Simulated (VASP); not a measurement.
# Si (I4_1/amd) in VASP: notebook

Runs on Si. Level: LDA. Tasks: single point.

Everything below comes from runs of VASP 6.6.1. Logs are shortened: lines on timing, memory, paths and dates and some standing lists are left out, and cuts for length are marked.

### Step 1. The cell of the first run

It takes space group I4_1/amd (No. 141, tetragonal). The conventional cell has a = 3.802 Å, b = 3.802 Å, c = 5.431 Å, α = 90.00°, β = 90.00°, γ = 90.00°. Within 3.1 Å of Si (site symmetry -4m2) lie 4 Si at 2.34 Å.

### Step 2. Single point, LDA (equal xx and yy strain of -1 %)

INCAR reads:

```
SYSTEM = Si
ALGO = Normal ; EDIFF = 1E-6
ENCUT = 500 ; GGA = CA
GGA_COMPAT = .FALSE. ; ISIF = 2
ISMEAR = -1 ; LASPH = .TRUE.
LCHARG = .FALSE. ; LREAL = .FALSE.
LWAVE = .FALSE. ; NBANDS = 11
NELM = 120 ; PREC = Accurate
SIGMA = 0.08
```

KPOINTS reads:

```
k-points
0
G
  12 12 12
  0 0 0
```

POSCAR reads:

```
Si
1.0
    0.0000000000      2.6883153000      2.7154700000
    2.6883153000      0.0000000000      2.7154700000
    2.6883153000      2.6883153000      0.0000000000
Si
2
Direct
    0.5000000000      0.5000000000      0.5000000000
    0.7500000000      0.7500000000      0.7500000000
```

Potentials or basis: VASP PAW LDA potentials, release 64 (Si).

Launch:

```bash
cat potpaw_LDA.64/Si/POTCAR > POTCAR
mpirun -np 1 vasp_std > vasp.out
```

OUTCAR:

```text
SYSTEM = Si
   EDIFF = 1E-6
   ENCUT = 500
   GGA = CA
   ISIF = 2
   ISMEAR = -1
   LASPH = .TRUE.
   LREAL = .FALSE.
   NELM = 120
   PREC = Accurate

 ion  position               nearest neighbor table
   1  0.500  0.500  0.500-   2 2.34   2 2.34   2 2.34   2 2.34
   2  0.750  0.750  0.750-   1 2.34   1 2.34   1 2.34   1 2.34

  LATTYP: Found a body centered tetragonal cell.
 ALAT       =     3.8018519572
 C/A-ratio  =     1.4284985479

  Lattice vectors:

 A1 = (  -2.6883153000,   0.0000000000,   2.7154700000)
 A2 = (   2.6883153000,   0.0000000000,   2.7154700000)
 A3 = (   0.0000000000,   2.6883153000,  -2.7154700000)

Analysis of symmetry for initial positions (statically):
=====================================================================
 Subroutine PRICEL returns:
 Original cell was already a primitive cell.

 Routine SETGRP: Setting up the symmetry group for a
 body centered tetragonal supercell.

 Subroutine GETGRP returns: Found 16 space group operations
 (whereof  8 operations were pure point group operations)
 out of a pool of 16 trial point group operations.

The static configuration has the point symmetry D_2d.
 The point group associated with its full space group is D_4h.

Analysis of symmetry for dynamics (positions and initial velocities):
=====================================================================
 Subroutine PRICEL returns:
 Original cell was already a primitive cell.

 Routine SETGRP: Setting up the symmetry group for a
 body centered tetragonal supercell.

 Subroutine GETGRP returns: Found 16 space group operations
 (whereof  8 operations were pure point group operations)
 out of a pool of 16 trial point group operations.

The dynamic configuration has the point symmetry D_2d.
 The point group associated with its full space group is D_4h.

 Subroutine INISYM returns: Found 16 space group operations
 (whereof  8 operations are pure point group operations),
 and found     1 'primitive' translations

----------------------------------------------------------------------------------------

                                     Primitive cell

  volume of cell :      39.2496

  direct lattice vectors                    reciprocal lattice vectors
     0.000000000  2.688315300  2.715470000    -0.185990088  0.185990088  0.184130187
     2.688315300  0.000000000  2.715470000     0.185990088 -0.185990088  0.184130187
     2.688315300  2.688315300  0.000000000     0.185990088  0.185990088 -0.184130187

  length of vectors
     3.821101474  3.821101474  3.801851957     0.321074060  0.321074060  0.321074060

  position of ions in fractional coordinates (direct lattice)
     0.500000000  0.500000000  0.500000000
     0.750000000  0.750000000  0.750000000

  ion indices of the primitive-cell ions
   primitive index   ion index
                 1           1
                 2           2

----------------------------------------------------------------------------------------

 KPOINTS: k-points

Automatic generation of k-mesh.
 Grid dimensions read from file:
 generate k-points for:   12   12   12

 Generating k-lattice:

  Cartesian coordinates                     Fractional coordinates (reciprocal lattice)
    -0.015499174  0.015499174  0.015344182     0.083333333 -0.000000000  0.000000000
     0.015499174 -0.015499174  0.015344182    -0.000000000  0.083333333  0.000000000
     0.015499174  0.015499174 -0.015344182     0.000000000  0.000000000  0.083333333

  Length of vectors
     0.026756172  0.026756172  0.026756172

  Shift w.r.t. Gamma in fractional coordinates (k-lattice)
     0.000000000  0.000000000  0.000000000

 Subroutine IBZKPT returns following result:
 ===========================================

 Found    163 irreducible k-points:

 Following reciprocal coordinates:
            Coordinates               Weight
  0.000000  0.000000  0.000000      1.000000
  0.083333  0.000000  0.000000      8.000000
  0.166667  0.000000  0.000000      8.000000
  0.250000  0.000000  0.000000      8.000000
  0.333333  0.000000  0.000000      8.000000
  0.416667 -0.000000  0.000000      8.000000
[... 16 lines left out ...]
  0.500000  0.166667  0.000000      8.000000
 -0.416667  0.166667  0.000000      8.000000
 [... further k-points ...]
   k-points           NKPTS =    163   k-points in BZ     NKDIM =    163   number of bands    NBANDS=     11
   number of dos      NEDOS =    301   number of ions     NIONS =      2
   total plane-waves  NPLWV =  21952
   dimension x,y,z NGX =    28 NGY =   28 NGZ =   28
   dimension x,y,z NGXF=    56 NGYF=   56 NGZF=   56
   ions per type =               2
   NGX,Y,Z   is equivalent  to a cutoff of  12.18, 12.18, 12.24 a.u.
   NGXF,Y,Z  is equivalent  to a cutoff of  24.36, 24.36, 24.49 a.u.
 SYSTEM =  Si
   PREC   = accura    normal or accurate (medium, high low for compatibility)
   ISTART =      0    job   : 0-new  1-cont  2-samecut
   ICHARG =      2    charge: 1-file 2-atom 10-const
   ISPIN  =      1    spin polarized calculation?
   LNONCOLLINEAR =      F non collinear calculations
   LSORBIT =      F    spin-orbit coupling
   LASPH  =      T    aspherical Exc in radial PAW
   ENCUT  =  500.0 eV  36.75 Ry    6.06 a.u.   6.97  6.97  6.93*2*pi/ulx,y,z
   NELM   =    120;   NELMIN=  2; NELMDL= -5     # of ELM steps
   EDIFF  = 0.1E-05   stopping-criterion for ELM
   LREAL  =      F    real-space projection
   EDIFFG = 0.1E-04   stopping-criterion for IOM
   NSW    =      0    number of steps for IOM
   IBRION =     -1    ionic relax: 0-MD 1-quasi-New 2-CG
   NFREE  =      0    steps in history (QN), initial steepest desc. (CG)
   ISIF   =      2    stress and relaxation
   ISYM   =      2    0-nonsym 1-usesym 2-fastsym
   POTIM  = 0.5000    time-step for ionic-motion
   TEBEG  =    0.0;   TEEND  =   0.0 temperature during run
   PSTRESS=    0.0 pullay stress
   NELECT =       8.0000    total number of electrons
   NUPDOWN=      -1.0000    fix difference up-down
   EMIN   =  10.00;   EMAX   =-10.00  energy-range for DOS
   EFERMI =   0.00;   METHOD = LEGACY
   ISMEAR =    -1;   SIGMA  =   0.08  broadening in eV -4-tet -1-fermi 0-gaus
   EFERMI_NEDOS =   21; number of points for ismear=-14 and -15
   IALGO  =     38    algorithm
   IMIX   =      4    mixing-type and parameters
     AMIX     =   0.40;   BMIX     =  1.00
     AMIX_MAG =   1.60;   BMIX_MAG =  1.00
  volume/ion in A,a.u.               =      19.62       132.43
  Fermi-wavevector in a.u.,A,eV,Ry     =   0.963444  1.820645 12.629252  0.928224
  Thomas-Fermi vector in A             =   2.092990
   LORBIT       =      0    0 simple, 1 ext, 2 COOP (PROOUT), +10 PAW based schemes
   GGA     = CA    functional components
   LHFCALC =     F    Hartree Fock is set to
   AEXX    =    0.0000 exact exchange contribution
   IVDW    =     0    specifies the selected vdW correction
   LEPSILON=     F    determine dielectric tensor
   LRPA    =     F    only Hartree local field effects (RPA)
 non-spin polarized calculation
  energy-cutoff  :      500.00
  volume of cell :       39.25
 maximum number of plane-waves:      1018
   NGX = 13   NGY = 13   NGZ = 13

 number of electron       8.0000001 magnetization

 Free energy of the ion-electron system (eV)
  ---------------------------------------------------
  ext. energy  EPLUGINS =         0.00000000
  ---------------------------------------------------
  free energy    TOTEN  =       -11.91876432 eV

  energy without entropy =      -11.91818348  energy(sigma->0) =      -11.91847390

 E-fermi :   6.1834     XC(G=0):  -9.6812

 val. band max:        5.9987904408   @ k =   0.0000   0.0000   0.0000
 cond. band min:       6.3801429392   @ k =   0.4167   0.0000   0.4167
 fundamental gap:      0.3813524984
 Fermi energy:         6.1833916800

 k-point     1 :       0.0000    0.0000    0.0000
  band No.  band energies     occupation
      1      -6.1196      2.00000
      2       5.9271      1.92198
      3       5.9988      1.81900
      4       5.9988      1.81900
      5       8.4963      0.00000
      6       8.4963      0.00000
      7       8.5318      0.00000
      8       9.4125      0.00000
      9      13.6192      0.00000
     10      13.7383      0.00000
     11      13.8063      0.00000

 k-point     2 :       0.0833    0.0000    0.0000
  band No.  band energies     occupation
      1      -6.0270      2.00000
      2       5.1047      2.00000
      3       5.8027      1.98299
      4       5.8537      1.96806
      5       8.5568      0.00000
      6       8.7130      0.00000
      7       8.7379      0.00000
      8      10.0613      0.00000
      9      13.3417      0.00000
     10      13.5093      0.00000
     11      14.1386      0.00000

 k-point     3 :       0.1667    0.0000    0.0000
  band No.  band energies     occupation
      1      -5.7520      2.00000
      2       3.5637      2.00000
      3       5.4846      1.99968
      4       5.5471      1.99930
      5       8.2994      0.00000
      6       9.1611      0.00000
      7       9.1702      0.00000
      8      11.4662      0.00000
      9      12.9795      0.00000
     10      13.0976      0.00000
     11      14.9089      0.00000

 k-point     4 :       0.2500    0.0000    0.0000
  band No.  band energies     occupation
      1      -5.3052      2.00000
      2       1.9955      2.00000
      3       5.1655      1.99999
      4       5.2409      1.99998
      5       7.9705      0.00000
      6       9.4409      0.00000
      7       9.4691      0.00000
      8      12.8974      0.00000
      9      13.1301      0.00000
     10      13.1684      0.00000
     11      14.8235      0.00000

 k-point     5 :       0.3333    0.0000    0.0000
  band No.  band energies     occupation
      1      -4.7156      2.00000
      2       0.5654      2.00000
      3       4.9176      2.00000
      4       5.0046      2.00000
      5       7.7003      0.00000
      6       9.4115      0.00000
      7       9.4726      0.00000
      8      13.7294      0.00000
      9      13.9370      0.00000
     10      13.9607      0.00000
     11      15.0459      0.00000
[... 211 lines left out ...]
 k-point    21 :       0.3333    0.1667    0.0000
  band No.  band energies     occupation
      1      -4.8072      2.00000
      2       1.4957      2.00000
      3       3.9156      2.00000
      4       4.2360      2.00000
      5       7.9037      0.00000
      6      10.0337      0.00000
      7      10.4129      0.00000
      8      11.0626      0.00000
      9      15.0751      0.00000
     10      15.1031      0.00000
     11      16.2932      0.00000

 k-point    22 :       0.4167    0.1667    0.0000
  band No.  band energies     occupation
      1      -4.1868      2.00000
      2       0.2426      2.00000
      3       3.4527      2.00000
      4       4.1573      2.00000
      5       7.9411      0.00000
      6      10.1671      0.00000
      7      10.8827      0.00000
      8      11.0363      0.00000
      9      15.7675      0.00000
     10      16.1581      0.00000
     11      16.7772      0.00000

 k-point    23 :       0.5000    0.1667    0.0000
  band No.  band energies     occupation
      1      -3.5826      2.00000
      2      -0.7177      2.00000
      3       3.0945      2.00000
      4       4.2178      2.00000
      5       7.9813      0.00000
      6      10.0068      0.00000
      7      10.6009      0.00000
      8      12.4463      0.00000
      9      15.2911      0.00000
     10      16.4364      0.00000
     11      17.6777      0.00000

 k-point    24 :      -0.4167    0.1667    0.0000
  band No.  band energies     occupation
      1      -3.4525      2.00000
      2      -0.8953      2.00000
      3       2.8738      2.00000
      4       4.4092      2.00000
      5       8.1435      0.00000
      6       9.9489      0.00000
      7      10.3646      0.00000
      8      14.0039      0.00000
      9      14.4654      0.00000
     10      14.7410      0.00000
     11      17.0449      0.00000

 [... further k-points ...]
[... 5 lines left out ...]
  --------------------------------------------------------------------------------------
  -------------------------------------------------------------------------------------
  Total        0.1858384      0.1858384     -0.0534461      0.0000000      0.0000000      0.0000000
  in kB        7.5859615      7.5859615     -2.1816821      0.0000000      0.0000000      0.0000000
  external PRESSURE =       4.3300803 kB  Pullay stress =       0.0000000 kB

 VOLUME and BASIS-vectors are now :
 -----------------------------------------------------------------------------
  energy-cutoff  :      500.00
  volume of cell :       39.25
      direct lattice vectors                 reciprocal lattice vectors
     0.000000000  2.688315300  2.715470000    -0.185990088  0.185990088  0.184130187
     2.688315300  0.000000000  2.715470000     0.185990088 -0.185990088  0.184130187
     2.688315300  2.688315300  0.000000000     0.185990088  0.185990088 -0.184130187

 POSITION                                       TOTAL-FORCE (eV/Angst)
 -----------------------------------------------------------------------------------
      2.68832      2.68832      2.71547         0.000000      0.000000     -0.000000
      4.03247      4.03247      4.07320        -0.000000     -0.000000      0.000000
 -----------------------------------------------------------------------------------
    total drift:                                0.000000      0.000000     -0.000000

  FREE ENERGIE OF THE ION-ELECTRON SYSTEM (eV)
  ---------------------------------------------------
  free  energy   TOTEN  =       -11.9187643238 eV

  energy  without entropy=      -11.9181834818  energy(sigma->0) =      -11.91847390
```

It took 31 s on 1 thread of Intel Xeon 8481C, shared host; peak memory 0.17 GiB.

Results:

| Item | Value |
| --- | --- |
| Free energy | -11.9188 eV |
| Pressure | 0.4 GPa |
| Band gap on the k mesh | 0.38 eV (least direct gap 2.50 eV) |

Caveat: the cell differs from its parent crystal (equal xx and yy strain of -1 %).

### Step 3. Single point, LDA (equal xx and yy strain of +2 %)

INCAR reads:

```
SYSTEM = Si
PREC = Accurate
ENCUT = 500
EDIFF = 1E-6
ISMEAR = -1
SIGMA = 0.08
LREAL = .FALSE.
LASPH = .TRUE.
NELM = 120
ALGO = Normal
ISIF = 2
LWAVE = .FALSE.
LCHARG = .FALSE.
NBANDS = 11
GGA_COMPAT = .FALSE.
```

KPOINTS reads:

```
regular mesh
0
G
  12 12 12
  0 0 0
```

POSCAR reads:

```
Si
1.0
    0.0000000000      2.7697794000      2.7154700000
    2.7697794000      0.0000000000      2.7154700000
    2.7697794000      2.7697794000      0.0000000000
Si
2
Direct
    0.5000000000      0.5000000000      0.5000000000
    0.7500000000      0.7500000000      0.7500000000
```

Potentials or basis: VASP PAW LDA potentials, release 64 (Si).

Launch:

```bash
cat potpaw_LDA.64/Si/POTCAR > POTCAR
mpirun -np 1 vasp_std > vasp.out
```

It took 40 s on 1 thread of Intel Xeon 8481C, shared host; peak memory 0.17 GiB.

Results (log left out):

* Free energy: -11.8821 eV
* Pressure: -4.8 GPa
* Band gap on the k mesh: 0.33 eV (least direct gap 2.35 eV)

Stress tensor (GPa, compression positive):
```
-5.36  0.00  0.00
 0.00 -5.36  0.00
 0.00  0.00 -3.54
```

Levels at points of the mesh, in eV from the valence-band top:
```tsv
k point	band 1	band 2	band 3	band 4	band 5	band 6	band 7	band 8
(0.00, 0.00, 0.00)	-11.78	-0.13	-0.13	0.00	2.37	2.44	2.44	2.67
(0.50, 0.00, 0.00)	-9.54	-6.90	-1.34	-1.16	1.19	3.14	3.30	7.37
(0.50, 0.50, 0.00)	-7.70	-7.70	-2.93	-2.93	0.49	0.49	9.54	9.54
(0.50, 0.00, 0.50)	-7.82	-7.82	-2.79	-2.79	0.64	0.64	9.51	9.51
```

Caveat: the cell differs from its parent crystal (equal xx and yy strain of +2 %); the cell stands under tension.
